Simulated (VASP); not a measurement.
Input of a VASP 6.6.1 run:

File INCAR:

```
ALGO = Fast ; EDIFF = 1E-6
ENCUT = 520 ; GGA = PE
ISIF = 2 ; ISMEAR = 0
LASPH = True ; LCHARG = False
LREAL = False ; LWAVE = False
NBANDS = 16 ; NELM = 80
PREC = Accurate ; SIGMA = 0.1
```

KPOINTS

```
k-points
0
Gamma
  9 9 6
```

The input POSCAR:

```
K
1.0
    4.7623960204      0.0000000000      0.0000000000
   -2.3811980102      4.1243559365      0.0000000000
    0.0000000000      0.0000000000      7.8299713200
K
2
Direct
    0.3333333300      0.6666666700      0.2500000000
    0.6514123339      0.3750950020      0.7135745792
```

Potentials or basis: VASP PAW PBE potentials, release 64 (K_sv).

Launch:

```console
$ cat potpaw_PBE.64/K_sv/POTCAR > POTCAR
$ mpirun -np 1 vasp_std > vasp.out
```

Question: Predict the band gap on the k mesh.

Answer: Zero (band 9 reaches 0.89 eV, above the bottom of band 10 at -1.53 eV).

Question: Estimate the pressure.

Answer: -0.1 GPa.

Stress tensor (GPa, compression positive):
```
-0.09 -0.04  0.02
-0.04 -0.18 -0.02
 0.02 -0.02 -0.01
```

Caveat: the cell differs from its parent crystal (one atom moved).

The PBE single point behind this (2 atoms in its input) took 4.4 min of wall time on one MPI rank of Intel Xeon Platinum 8559C (Emerald Rapids). The host was shared with other jobs.
